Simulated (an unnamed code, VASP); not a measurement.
# Two plane-wave programs on Ge

```xyz
2
Lattice="3.9580 0.0000 0.0000 -1.9790 3.4277 0.0000 0.0000 0.0000 28.0000" Properties=species:S:1:pos:R:3 pbc="T T T"
Ge    0.0000    2.2852   14.4285
Ge    1.9790    1.1426   13.5715
```

Alike in both runs: task single point; functional LDA; k mesh 12 × 12 × 1; occupations gaussian, width 0.1 eV; no spin polarisation.

```csv
,VASP,unnamed code
version,VASP 6.6.1,unnamed code
potentials or method,"VASP PAW LDA potentials, release 64 (Ge_d), cutoff 520 eV","scalar-relativistic, plane waves, PAW"
valence electrons in the cell,28,28
```

```csv
,VASP,unnamed code,unnamed code less VASP
gap on the k mesh at the Fermi level (eV),none,none,-
rms of the force components (eV/Å),0.523,0.533,+0.0093
```

LDA's correlation is that of Perdew and Zunger in VASP and of Perdew and Wang (1992) in the unnamed code. Atom by atom the forces differ by 0.009 eV/Å (rms over components). A gap of «none» marks a metal or a gap that the smearing closes.

How long it took:

- unnamed code: 5.8 s of wall time on 1 thread of an Arm Neoverse V2, started by `dft run input.yaml --threads 1 --pin off --max-ram 3072MiB --backend cpu --events-out ev --progress --plain --runs-dir out`.

Each run was timed once on a shared host, so it is rough. A time includes anything else that the run computed. The unnamed code was a development build.
